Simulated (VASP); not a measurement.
# Pb (P6_3/mmc) in VASP: relaxation of cell and atoms with PBE

Aim: the relaxation of cell and atoms of Pb with PBE.

Program: VASP 6.6.1. These are calculated values, not measurements. Logs are shortened: lines on timing, memory, paths and dates and some standing lists are left out, and cuts for length are marked.

### 1 The cell of the first run

The structure is hexagonal, space group P6_3/mmc (No. 194). The conventional cell has a = 2.849 Å, b = 2.849 Å, c = 9.258 Å, α = 90.00°, β = 90.00°, γ = 120.00°. Pb (site symmetry -3m) has 12 Pb at 2.84 to 2.85 Å within 3.7 Å. Pb (site symmetry -6m2) has 12 Pb at 2.84 to 2.85 Å within 3.7 Å.

This isn't the form of Pb at room conditions, which is fcc.

### 2 Relaxation of cell and atoms, PBE, target pressure 140 GPa, at which the enthalpy is minimised

The input, INCAR:

```
PREC = Accurate
ENCUT = 600
EDIFF = 1E-6
ISMEAR = -1
SIGMA = 0.08
LREAL = False
LASPH = True
NELM = 80
ALGO = Normal
ISIF = 3
LWAVE = False
LCHARG = False
GGA = PE
IBRION = 2
NSW = 60
EDIFFG = -0.005
PSTRESS = 1400.0
```

The input, KPOINTS:

```
Automatic mesh
0
Gamma
  13 13 4
```

The input, POSCAR:

```
Pb
1.0
    2.8485249361      0.0000000000      0.0000000000
   -1.4242624681      2.4668949580      0.0000000000
    0.0000000000      0.0000000000      9.2577060424
Pb
4
Direct
    0.0000000000      0.0000000000      0.0000000000
    0.0000000000      0.0000000000      0.5000000000
    0.3333333333      0.6666666667      0.2500000000
    0.6666666667      0.3333333333      0.7500000000
```

Potentials or basis: VASP PAW PBE potentials, release 64 (Pb_d).

The run is started by

```console
$ cat potpaw_PBE.64/Pb_d/POTCAR > POTCAR
$ mpirun -np 1 vasp_std > vasp.out
```

OUTCAR:

```text
PREC = Accurate
   ENCUT = 600
   EDIFF = 1E-6
   ISMEAR = -1
   LREAL = False
   LASPH = True
   NELM = 80
   ISIF = 3
   GGA = PE
   IBRION = 2
   NSW = 60
   EDIFFG = -0.005
   PSTRESS = 1400.0

 ion  position               nearest neighbor table
   1  0.000  0.000  0.000-   3 2.84   4 2.84   4 2.84   3 2.84   4 2.84   3 2.84   3 4.02   4 4.02
                             3 4.02   4 4.02   3 4.02   4 4.02
   2  0.000  0.000  0.500-   3 2.84   4 2.84   4 2.84   3 2.84   4 2.84   3 2.84   3 4.02   4 4.02
                             3 4.02   4 4.02   3 4.02   4 4.02
   3  0.333  0.667  0.250-   1 2.84   2 2.84   1 2.84   2 2.84   1 2.84   2 2.84   1 4.02   2 4.02
                             1 4.02   2 4.02   1 4.02   2 4.02
   4  0.667  0.333  0.750-   1 2.84   2 2.84   1 2.84   2 2.84   1 2.84   2 2.84   1 4.02   2 4.02
                             1 4.02   2 4.02   1 4.02   2 4.02

  LATTYP: Found a hexagonal cell.
 ALAT       =     2.8485249361
 C/A-ratio  =     3.2500000000

  Lattice vectors:

 A1 = (   2.8485249361,   0.0000000000,   0.0000000000)
 A2 = (  -1.4242624681,   2.4668949580,   0.0000000000)
 A3 = (   0.0000000000,   0.0000000000,   9.2577060424)

Analysis of symmetry for initial positions (statically):
=====================================================================
 Subroutine PRICEL returns:
 Original cell was already a primitive cell.

 Routine SETGRP: Setting up the symmetry group for a
 hexagonal supercell.

 Subroutine GETGRP returns: Found 24 space group operations
 (whereof 12 operations were pure point group operations)
 out of a pool of 24 trial point group operations.

The static configuration has the point symmetry D_3d.
 The point group associated with its full space group is D_6h.

Analysis of symmetry for dynamics (positions and initial velocities):
=====================================================================
 Subroutine PRICEL returns:
 Original cell was already a primitive cell.

 Routine SETGRP: Setting up the symmetry group for a
 hexagonal supercell.

 Subroutine GETGRP returns: Found 24 space group operations
 (whereof 12 operations were pure point group operations)
 out of a pool of 24 trial point group operations.

The dynamic configuration has the point symmetry D_3d.
 The point group associated with its full space group is D_6h.

 Subroutine INISYM returns: Found 24 space group operations
 (whereof 12 operations are pure point group operations),
[... 105 lines left out ...]
   NFREE  =      1    steps in history (QN), initial steepest desc. (CG)
   ISIF   =      3    stress and relaxation
   ISYM   =      2    0-nonsym 1-usesym 2-fastsym
   POTIM  = 0.5000    time-step for ionic-motion
   TEBEG  =    0.0;   TEEND  =   0.0 temperature during run
   PSTRESS= 1400.0 pullay stress
   NELECT =      56.0000    total number of electrons
   NUPDOWN=      -1.0000    fix difference up-down
   EMIN   =  10.00;   EMAX   =-10.00  energy-range for DOS
   EFERMI =   0.00;   METHOD = LEGACY
   ISMEAR =    -1;   SIGMA  =   0.08  broadening in eV -4-tet -1-fermi 0-gaus
   EFERMI_NEDOS =   21; number of points for ismear=-14 and -15
   IALGO  =     38    algorithm
   IMIX   =      4    mixing-type and parameters
     AMIX     =   0.40;   BMIX     =  1.00
     AMIX_MAG =   1.60;   BMIX_MAG =  1.00
  volume/ion in A,a.u.               =      16.26       109.75
  Fermi-wavevector in a.u.,A,eV,Ry     =   1.557326  2.942919 32.997716  2.425264
  Thomas-Fermi vector in A             =   2.660992
   LORBIT       =      0    0 simple, 1 ext, 2 COOP (PROOUT), +10 PAW based schemes
   GGA     = PE    functional components
   LHFCALC =     F    Hartree Fock is set to
   AEXX    =    0.0000 exact exchange contribution
   IVDW    =     0    specifies the selected vdW correction
   LEPSILON=     F    determine dielectric tensor
   LRPA    =     F    only Hartree local field effects (RPA)
 conjugate gradient relaxation of ions
 non-spin polarized calculation
  energy-cutoff  :      600.00
  volume of cell :       65.05
 maximum number of plane-waves:      2208
 NGX is ok and might be reduce to    24

--------------------------------------- Ionic step        1  -------------------------------------------

 number of electron      56.0000001 magnetization

 Free energy of the ion-electron system (eV)
  ---------------------------------------------------
  ext. energy  EPLUGINS =         0.00000000
  ---------------------------------------------------
  free energy    TOTEN  =        -0.11752102 eV

  energy without entropy =       -0.09156669  energy(sigma->0) =       -0.10454385

------------------------ aborting loop because EDIFF is reached ----------------------------------------

  FORCE on cell =-STRESS in cart. coord.  units (eV):
  Direction    XX          YY          ZZ          XY          YZ          ZX
  --------------------------------------------------------------------------------------
  -------------------------------------------------------------------------------------
  Total       56.0823477     56.0823477     58.6092553     -0.0000000      0.0000000      0.0000000
  in kB     1381.2194907   1381.2194907   1443.4532276     -0.0000000      0.0000000      0.0000000
  external PRESSURE =       1.9640697 kB  Pullay stress =    1400.0000000 kB
[... 147 lines left out ...]
--------------------------------------- Ionic step        5  -------------------------------------------

 number of electron      55.9999992 magnetization

 Free energy of the ion-electron system (eV)
  ---------------------------------------------------
  ext. energy  EPLUGINS =         0.00000000
  ---------------------------------------------------
  free energy    TOTEN  =        -0.14873069 eV

  energy without entropy =       -0.12394036  energy(sigma->0) =       -0.13633552

 E-fermi :  17.4072     XC(G=0): -13.5704

 val. band max:       17.3189749194   @ k =   0.1538   0.1538   0.2500
 cond. band min:      17.4570316908   @ k =   0.3077   0.1538   0.5000
 fundamental gap:      0.1380567713
 Fermi energy:        17.4071812388

 k-point     1 :       0.0000    0.0000    0.0000
  band No.  band energies     occupation
      1      -2.4283      2.00000
      2      -2.0695      2.00000
      3      -2.0347      2.00000
      4      -1.7020      2.00000
      5      -1.6662      2.00000
      6      -1.6662      2.00000
[... 853 lines left out ...]
     32      25.4779      0.00000
     33      25.9337      0.00000

 [... further k-points ...]

------------------------ aborting loop because EDIFF is reached ----------------------------------------

  FORCE on cell =-STRESS in cart. coord.  units (eV):
  Direction    XX          YY          ZZ          XY          YZ          ZX
  --------------------------------------------------------------------------------------
  -------------------------------------------------------------------------------------
  Total       56.8611310     56.8611310     56.8465265     -0.0000000     -0.0000000      0.0000000
  in kB     1399.9143528   1399.9143529   1399.5547916     -0.0000001     -0.0000000      0.0000000
  external PRESSURE =      -0.2055009 kB  Pullay stress =    1400.0000000 kB
[... 23 lines left out ...]
  energy  without entropy=       -0.1239403583  energy(sigma->0) =       -0.13633552

  enthalpy is  TOTEN    =        56.7158791176 eV   P V=       56.8646098070

 reached required accuracy - stopping structural energy minimisation
```

OSZICAR:

```text
N       E                     dE             d eps       ncg     rms          rms(c)
DAV:   1     0.764588180698E+03    0.76459E+03   -0.30718E+04  4166   0.281E+03
DAV:   2     0.794148947814E+02   -0.68517E+03   -0.67862E+03  4160   0.634E+02
DAV:   3     0.268794851297E+01   -0.76727E+02   -0.75741E+02  4796   0.260E+02
[... 42 lines left out ...]
DAV:   2    -0.151335409661E+00    0.13534E-01   -0.31479E-02  5423   0.335E+00    0.268E-01
DAV:   3    -0.148750308667E+00    0.25851E-02   -0.10251E-02  5565   0.184E+00    0.271E-02
DAV:   4    -0.148736736898E+00    0.13572E-04   -0.62036E-04  4903   0.275E-01    0.104E-02
DAV:   5    -0.148731589711E+00    0.51472E-05   -0.44924E-05  6374   0.906E-02    0.763E-03
DAV:   6    -0.148730689396E+00    0.90032E-06   -0.53514E-06  3962   0.184E-02
   5 F= 0.56715879E+02 E0= 0.56728274E+02  d E =-.850732E-04
```

It took 5.6 min on 1 thread of Intel Xeon Platinum 8488C (Sapphire Rapids), shared host; peak memory 0.29 GiB.

What came out:

```
Free energy                                                : -0.1487 eV
Relaxed volume                                             : 16.27 Å³/atom
Relaxed cell                                               : a = 2.836 Å, b = 2.836 Å, c = 9.341 Å, α = 90.00°, β = 90.00°, γ = 120.00°
Space group after relaxing (to 0.1 Å)                      : P6_3/mmc (No. 194)
Energy change on relaxing (the run minimises the enthalpy) : -7.8 meV/atom
Ionic steps                                                : 5
Pressure after relaxing                                    : 140.0 GPa
Band gap on the k mesh                                     : zero (bands 28 and 29 overlap by 11.72 eV)
```

Step by step:
```tsv
step	energy change (eV)	largest force (eV/Å)	pressure (GPa)	volume (Å³)
1	0.0000	0.0000	140.20	65.05
2	-0.1380	0.0000	138.82	65.22
3	-0.0792	0.0000	139.54	65.13
4	0.2632	0.0000	142.89	64.74
5	-0.0312	0.0000	139.98	65.08
```

Final structure:
```
CELL_PARAMETERS angstrom
2.83625 0.00000 0.00000
-1.41812 2.45626 0.00000
0.00000 0.00000 9.34128
ATOMIC_POSITIONS crystal
Pb 0.00000 0.00000 0.00000
Pb 0.00000 0.00000 0.50000
Pb 0.33333 0.66667 0.25000
Pb 0.66667 0.33333 0.75000
```

Caveat: the cell is relaxed towards a set pressure, so the run minimises the enthalpy, not the energy; spin-orbit coupling is left out, which moves the levels of the heavy elements.

The gap in the log of VASP goes by the Fermi energy; the results here count the filled bands.